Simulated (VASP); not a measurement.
Crystal: HfC3.

```
Hf C
1.0
     4.44158    0.00000    0.00000
     0.00000    4.44158    0.00000
     0.00000    0.00000    4.44158
Hf C
2 6
Direct
  0.00000 0.00000 0.00000
  0.50000 0.50000 0.50000
  0.00000 0.50000 0.25000
  0.00000 0.50000 0.75000
  0.25000 0.00000 0.50000
  0.75000 0.00000 0.50000
  0.50000 0.75000 0.00000
  0.50000 0.25000 0.00000
```

```yaml
Program: VASP 6.6.1
Task: relaxation of cell and atoms
Functional: PBE
Potentials_or_basis: VASP PAW PBE potentials, release 64 (Hf_pv, C)
Cutoff: 600 eV
k_mesh: 4 × 4 × 4
Occupations: gaussian, width 0.1 eV
Spin: no spin polarisation
```

At the start: pressure -19.8 GPa; volume 10.95 Å³/atom.

Problem. Where does the relaxation end?

Solution. Over 3 steps the energy falls by 84.2 meV/atom and the volume is 9.73 Å³/atom (-11.1 %); space group Pm-3n (No. 223, to 0.1 Å) before and after.

Step by step:
| step | energy change (eV) | largest force (eV/Å) | pressure (GPa) | volume (Å³) |
| --- | --- | --- | --- | --- |
| 1 | 0.0000 | 0.0000 | -19.83 | 87.62 |
| 2 | -0.2874 | 0.0000 | 21.20 | 71.53 |
| 3 | -0.6737 | 0.0000 | -0.22 | 77.87 |

Final structure:
```xyz
8
Lattice="4.2704 0.0000 0.0000 0.0000 4.2704 0.0000 0.0000 0.0000 4.2704" Properties=species:S:1:pos:R:3 pbc="T T T"
Hf    0.0000    0.0000    0.0000
Hf    2.1352    2.1352    2.1352
C     0.0000    2.1352    1.0676
C     0.0000    2.1352    3.2028
C     1.0676    0.0000    2.1352
C     3.2028    0.0000    2.1352
C     2.1352    3.2028    0.0000
C     2.1352    1.0676    0.0000
```

The PBE cell relaxation behind this (8 atoms in its input) took 75 s of wall time on one MPI rank of Intel Xeon 8481C. Launch command: `mpirun -np 1 vasp_std > vasp.out`. The host was shared, so the time is rough.
